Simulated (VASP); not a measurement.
# NaCl: relaxation of cell and atoms with PBE

Crystal: NaCl.

```
Na Cl
1.0
     0.00000    2.85934    2.85934
     2.85934    0.00000    2.85934
     2.85934    2.85934    0.00000
Na Cl
1 1
Cartesian
  0.0000 0.0000 0.0000
  2.8593 2.8593 2.8593
```

```json
{"Program": "VASP 6.6.1", "Task": "relaxation of cell and atoms", "Functional": "PBE", "Potentials or basis": "VASP PAW PBE potentials, release 64 (Na_pv, Cl)", "Cutoff": "500 eV", "k mesh": "8 × 8 × 8", "Occupations": "gaussian, width 0.02 eV", "Spin": "no spin polarisation", "Dipole correction": "no", "Further INCAR settings": "ALGO = Normal; EDIFF = 1e-07; IBRION = 2; EDIFFG = -0.003; NSW = 50; ISIF = 3"}
```

```json
{
 "Relaxed volume": "23.06 Å³/atom",
 "Relaxed cell": "a = 4.025 Å, b = 4.025 Å, c = 4.025 Å, α = 60.00°, β = 60.00°, γ = 60.00°",
 "Space group after relaxing (to 0.1 Å)": "Fm-3m (No. 225)",
 "Energy gained by relaxing": "0.3 meV/atom",
 "Ionic steps": "3",
 "Pressure after relaxing": "0.0 GPa",
 "Band gap on the k mesh": "5.00 eV"
}
```

The path:
```
step  energy change (eV)  largest force (eV/Å)  pressure (GPa)  volume (Å³)
   1              0.0000                0.0000           -0.33        46.75
   2             -0.0005                0.0000           -0.17        46.43
   3             -0.0007                0.0000           -0.01        46.12
```

Final structure:
```xyz
2
Lattice="0.0000 2.8464 2.8464 2.8464 0.0000 2.8464 2.8464 2.8464 0.0000" Properties=species:S:1:pos:R:3 pbc="T T T"
Na    0.0000    0.0000    0.0000
Cl    2.8464    2.8464    2.8464
```

Levels at points of the mesh, in eV from the valence-band top:
```
           k point  band 4  band 5  band 6  band 7  band 8  band 9  band 10  band 11
(0.00, 0.00, 0.00)  -12.60    0.00    0.00    0.00    5.00   11.09    11.09    11.09
(0.50, 0.00, 0.00)  -12.29   -1.84   -0.25   -0.25    7.22   10.40    10.90    10.90
(0.50, 0.50, 0.00)  -12.24   -1.59   -0.57   -0.57    7.45    8.10    11.12    14.53
```

It took 37 s on 1 thread of Intel(R) Xeon(R) Processor (Emerald Rapids), on a shared host, peak memory 0.16 GiB.

A k mesh can miss the band edges.
